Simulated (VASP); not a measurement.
# GaN (F-43m) in VASP: phonons with PBE+D3(BJ)

Aim: the phonons of GaN with PBE+D3(BJ).

All numbers are computed with VASP 6.6.1; they aren't measurements. Logs are shortened: lines on timing, memory, paths and dates and some standing lists are left out, and cuts for length are marked.

### 1 The cell of the first run

It takes space group F-43m (No. 216, cubic). The conventional cell has a = 4.518 Å, b = 4.518 Å, c = 4.518 Å, α = 90.00°, β = 90.00°, γ = 90.00°. Within 2.6 Å of Ga (site symmetry -43m) lie 4 N at 1.96 Å. Within 2.6 Å of N (site symmetry -43m) lie 4 Ga at 1.96 Å.

### 2 Phonons, PBE+D3(BJ)

File INCAR:

```
PREC = Accurate
ENCUT = 600
EDIFF = 1E-8
ISMEAR = 0
SIGMA = 0.01
LREAL = F
LASPH = T
NELM = 120
ALGO = Normal
ISIF = 2
LWAVE = F
LCHARG = F
GGA = PE
IVDW = 12
IBRION = 6
NFREE = 2
POTIM = 0.015
NSW = 1
GGA_COMPAT = F
```

File KPOINTS:

```
regular mesh
0
Gamma
  10 10 10
```

File POSCAR:

```
GaN
1.0
    0.0000000000      2.2589839180      2.2589839180
    2.2589839180      0.0000000000      2.2589839180
    2.2589839180      2.2589839180      0.0000000000
Ga N
1 1
Direct
    0.0000000000      0.0000000000      0.0000000000
    0.7500000000      0.7500000000      0.7500000000
```

Potentials or basis: VASP PAW PBE potentials, release 64 (Ga_d, N).

The run is started by

```console
cat potpaw_PBE.64/Ga_d/POTCAR potpaw_PBE.64/N/POTCAR > POTCAR
mpirun -np 1 vasp_std > vasp.out
```

OUTCAR:

```text
PREC = Accurate
   ENCUT = 600
   EDIFF = 1E-8
   ISMEAR = 0
   LREAL = F
   LASPH = T
   NELM = 120
   ISIF = 2
   GGA = PE
   IVDW = 12
   IBRION = 6
   NFREE = 2
   POTIM = 0.015
   NSW = 1
 IVDW          = 12

 ion  position               nearest neighbor table
   1  0.000  0.000  0.000-   2 1.96   2 1.96   2 1.96   2 1.96
   2  0.750  0.750  0.750-   1 1.96   1 1.96   1 1.96   1 1.96

  LATTYP: Found a face centered cubic cell.
 ALAT       =     4.5179678360

  Lattice vectors:

 A1 = (   0.0000000000,   2.2589839180,   2.2589839180)
 A2 = (   2.2589839180,   0.0000000000,   2.2589839180)
 A3 = (   2.2589839180,   2.2589839180,   0.0000000000)

Analysis of symmetry for initial positions (statically):
=====================================================================
 Subroutine PRICEL returns:
 Original cell was already a primitive cell.

 Routine SETGRP: Setting up the symmetry group for a
 face centered cubic supercell.

 Subroutine GETGRP returns: Found 24 space group operations
 (whereof 24 operations were pure point group operations)
 out of a pool of 48 trial point group operations.

The static configuration has the point symmetry T_d .

Analysis of symmetry for dynamics (positions and initial velocities):
=====================================================================
 Subroutine PRICEL returns:
 Original cell was already a primitive cell.

 Routine SETGRP: Setting up the symmetry group for a
 face centered cubic supercell.

 Subroutine GETGRP returns: Found 24 space group operations
 (whereof 24 operations were pure point group operations)
 out of a pool of 48 trial point group operations.

The dynamic configuration has the point symmetry T_d .

 Subroutine INISYM returns: Found 24 space group operations
 (whereof 24 operations are pure point group operations),
 and found     1 'primitive' translations

----------------------------------------------------------------------------------------

                                     Primitive cell

  volume of cell :      23.0552

  direct lattice vectors                    reciprocal lattice vectors
     0.000000000  2.258983918  2.258983918    -0.221338450  0.221338450  0.221338450
     2.258983918  0.000000000  2.258983918     0.221338450 -0.221338450  0.221338450
     2.258983918  2.258983918  0.000000000     0.221338450  0.221338450 -0.221338450

  length of vectors
     3.194685694  3.194685694  3.194685694     0.383369442  0.383369442  0.383369442

  position of ions in fractional coordinates (direct lattice)
     0.000000000  0.000000000  0.000000000
     0.750000000  0.750000000  0.750000000

  ion indices of the primitive-cell ions
   primitive index   ion index
                 1           1
                 2           2

----------------------------------------------------------------------------------------

 KPOINTS: regular mesh

Automatic generation of k-mesh.
 Grid dimensions read from file:
 generate k-points for:   10   10   10

 Generating k-lattice:

  Cartesian coordinates                     Fractional coordinates (reciprocal lattice)
    -0.022133845  0.022133845  0.022133845     0.100000000  0.000000000  0.000000000
     0.022133845 -0.022133845  0.022133845     0.000000000  0.100000000  0.000000000
     0.022133845  0.022133845 -0.022133845     0.000000000  0.000000000  0.100000000

  Length of vectors
     0.038336944  0.038336944  0.038336944

  Shift w.r.t. Gamma in fractional coordinates (k-lattice)
     0.000000000  0.000000000  0.000000000

 Subroutine IBZKPT returns following result:
 ===========================================

 Found     47 irreducible k-points:

 Following reciprocal coordinates:
            Coordinates               Weight
  0.000000  0.000000  0.000000      1.000000
  0.100000  0.000000  0.000000      8.000000
  0.200000  0.000000  0.000000      8.000000
  0.300000  0.000000  0.000000      8.000000
  0.400000  0.000000  0.000000      8.000000
  0.500000  0.000000  0.000000      4.000000
[... 16 lines left out ...]
  0.300000  0.300000  0.000000      6.000000
  0.400000  0.300000  0.000000     24.000000
 [... further k-points ...]
   k-points           NKPTS =     47   k-points in BZ     NKDIM =     47   number of bands    NBANDS=     13
   number of dos      NEDOS =    301   number of ions     NIONS =      2
   total plane-waves  NPLWV =  21952
   dimension x,y,z NGX =    28 NGY =   28 NGZ =   28
   dimension x,y,z NGXF=    56 NGYF=   56 NGZF=   56
   ions per type =               1   1
   NGX,Y,Z   is equivalent  to a cutoff of  14.57, 14.57, 14.57 a.u.
   NGXF,Y,Z  is equivalent  to a cutoff of  29.14, 29.14, 29.14 a.u.
 SYSTEM =  unknown system
   PREC   = accura    normal or accurate (medium, high low for compatibility)
   ISTART =      0    job   : 0-new  1-cont  2-samecut
   ICHARG =      2    charge: 1-file 2-atom 10-const
   ISPIN  =      1    spin polarized calculation?
   LNONCOLLINEAR =      F non collinear calculations
   LSORBIT =      F    spin-orbit coupling
   LASPH  =      T    aspherical Exc in radial PAW
   ENCUT  =  600.0 eV  44.10 Ry    6.64 a.u.   6.38  6.38  6.38*2*pi/ulx,y,z
   NELM   =    120;   NELMIN=  2; NELMDL= -5     # of ELM steps
   EDIFF  = 0.1E-07   stopping-criterion for ELM
   LREAL  =      F    real-space projection
   EDIFFG = 0.1E-06   stopping-criterion for IOM
   NSW    =     61    number of steps for IOM
   IBRION =      6    ionic relax: 0-MD 1-quasi-New 2-CG
   NFREE  =      2    steps in history (QN), initial steepest desc. (CG)
   ISIF   =      2    stress and relaxation
   ISYM   =      2    0-nonsym 1-usesym 2-fastsym
   POTIM  = 0.0150    time-step for ionic-motion
   TEBEG  =    0.0;   TEEND  =   0.0 temperature during run
   PSTRESS=    0.0 pullay stress
   NELECT =      18.0000    total number of electrons
   NUPDOWN=      -1.0000    fix difference up-down
   EMIN   =  10.00;   EMAX   =-10.00  energy-range for DOS
   EFERMI =   0.00;   METHOD = LEGACY
   ISMEAR =     0;   SIGMA  =   0.01  broadening in eV -4-tet -1-fermi 0-gaus
   EFERMI_NEDOS =   21; number of points for ismear=-14 and -15
   IALGO  =     38    algorithm
   IMIX   =      4    mixing-type and parameters
     AMIX     =   0.40;   BMIX     =  1.00
     AMIX_MAG =   1.60;   BMIX_MAG =  1.00
  volume/ion in A,a.u.               =      11.53        77.79
  Fermi-wavevector in a.u.,A,eV,Ry     =   1.507449  2.848665 30.917899  2.272401
  Thomas-Fermi vector in A             =   2.618033
   LORBIT       =      0    0 simple, 1 ext, 2 COOP (PROOUT), +10 PAW based schemes
   GGA     = PE    functional components
   LHFCALC =     F    Hartree Fock is set to
   AEXX    =    0.0000 exact exchange contribution
   IVDW    =    12    specifies the selected vdW correction
   LEPSILON=     F    determine dielectric tensor
   LRPA    =     F    only Hartree local field effects (RPA)
 finite differences with symmetry
 non-spin polarized calculation
 Gauss-broadening in eV      SIGMA  =   0.01
  energy-cutoff  :      600.00
  volume of cell :       23.06
 maximum number of plane-waves:       785
 NGX is ok and might be reduce to    28

--------------------------------------- Ionic step        1  -------------------------------------------

 number of electron      18.0000005 magnetization

 Free energy of the ion-electron system (eV)
  ---------------------------------------------------
  ext. energy  EPLUGINS =         0.00000000
  ---------------------------------------------------
  free energy    TOTEN  =       -12.14933438 eV

  energy without entropy =      -12.14933438  energy(sigma->0) =      -12.14933438

------------------------ aborting loop because EDIFF is reached ----------------------------------------

 Edisp (eV)   -0.50438

 E8    (eV) :    -0.2046
[... 151 lines left out ...]
--------------------------------------- Ionic step        5  -------------------------------------------

 number of electron      18.0000005 magnetization

 Free energy of the ion-electron system (eV)
  ---------------------------------------------------
  ext. energy  EPLUGINS =         0.00000000
  ---------------------------------------------------
  free energy    TOTEN  =       -12.14798576 eV

  energy without entropy =      -12.14798576  energy(sigma->0) =      -12.14798576

 E-fermi :   5.3134     XC(G=0): -11.6280

 val. band max:        5.2311796110   @ k =   0.0000   0.0000   0.0000
 cond. band min:       6.8796240524   @ k =   0.0000   0.0000   0.0000
 fundamental gap:      1.6484444413
 Fermi energy:         5.3134237774

 k-point     1 :       0.0000    0.0000    0.0000
  band No.  band energies     occupation
      1     -10.6708      2.00000
      2      -8.2390      2.00000
      3      -8.2338      2.00000
      4      -8.2300      2.00000
      5      -7.9221      2.00000
      6      -7.9220      2.00000
      7       5.1716      2.00000
      8       5.2028      2.00000
      9       5.2312      2.00000
     10       6.8796      0.00000
     11      15.4353      0.00000
     12      15.4584      0.00000
     13      15.4840      0.00000
[... 354 lines left out ...]
  band No.  band energies     occupation
      1      -9.7231      2.00000
      2      -8.1061      2.00000
      3      -8.0181      2.00000
      4      -8.0147      2.00000
      5      -7.8635      2.00000
      6      -6.9898      2.00000
      7       0.2160      2.00000
      8       2.7353      2.00000
      9       3.0776      2.00000
     10       9.6521      0.00000
     11      12.2945      0.00000
     12      15.9669      0.00000
     13      17.9864      0.00000

 [... further k-points ...]

------------------------ aborting loop because EDIFF is reached ----------------------------------------

 Edisp (eV)   -0.50438

 E8    (eV) :    -0.2046
[... 25 lines left out ...]
  FREE ENERGIE OF THE ION-ELECTRON SYSTEM (eV)
  ---------------------------------------------------
  free  energy   TOTEN  =       -12.6523657857 eV

  energy  without entropy=      -12.6523657857  energy(sigma->0) =      -12.65236579

 INTERNAL STRAIN TENSORS FROM DISPLACED ATOMS
 ============================================

 INTERNAL STRAIN TENSOR FOR ION    1 for displacements in x,y,z  (eV/Angst):
          X           Y           Z          XY          YZ          ZX
  --------------------------------------------------------------------------------
  x    -0.00000    -0.00000    -0.00000     0.00000    -8.06072     0.00000
  y    -0.00000    -0.00000    -0.00000     0.00000     0.00000    -8.06072
  z    -0.00000    -0.00000    -0.00000    -8.06072     0.00000     0.00000

 INTERNAL STRAIN TENSOR FOR ION    2 for displacements in x,y,z  (eV/Angst):
          X           Y           Z          XY          YZ          ZX
  --------------------------------------------------------------------------------
  x     0.00000     0.00000     0.00000     0.00000     8.06655     0.00000
  y     0.00000     0.00000     0.00000     0.00000     0.00000     8.06655
  z     0.00000     0.00000     0.00000     8.06655     0.00000     0.00000

 Eigenvectors and eigenvalues of the dynamical matrix
 ----------------------------------------------------

   1 f  =   15.850817 THz    99.593622 2PiTHz  528.726349 cm-1    65.553683 meV
             X         Y         Z           dx          dy          dz
      0.000000  0.000000  0.000000     0.000000   -0.314355    0.261753
      3.388476  3.388476  3.388476     0.000000    0.701236   -0.583896
[... 21 lines left out ...]
   6 f/i=    0.002236 THz     0.014049 2PiTHz    0.074583 cm-1     0.009247 meV
             X         Y         Z           dx          dy          dz
      0.000000  0.000000  0.000000     0.366487    0.721953    0.420877
      3.388476  3.388476  3.388476     0.164291    0.323642    0.188674

 ELASTIC MODULI CONTR FROM IONIC RELAXATION (kBar)
 Direction    XX          YY          ZZ          XY          YZ          ZX
 --------------------------------------------------------------------------------
 XX          -0.0000     -0.0000     -0.0000     -0.0000     -0.0000     -0.0000
 YY          -0.0000     -0.0000     -0.0000     -0.0000     -0.0000     -0.0000
 ZZ          -0.0000     -0.0000     -0.0000     -0.0000     -0.0000     -0.0000
 XY          -0.0000     -0.0000     -0.0000   -376.8829      0.0000      0.0000
 YZ          -0.0000     -0.0000     -0.0000      0.0000   -376.8829      0.0000
 ZX          -0.0000     -0.0000     -0.0000      0.0000      0.0000   -376.8829
 --------------------------------------------------------------------------------
```

Wall time 2.5 min (1 thread of Intel Xeon 8481C, shared host); peak memory 0.26 GiB.

Results:

```yaml
Highest_phonon_frequency_at_Γ_LO-TO_splitting_left_out: 529 cm⁻¹
Dispersion_energy_per_atom: -0.252 eV
```

Phonon frequencies in cm⁻¹ (negative: imaginary):
```
              q point        frequencies
(0.000, 0.000, 0.000)  0 0 0 529 529 529
```
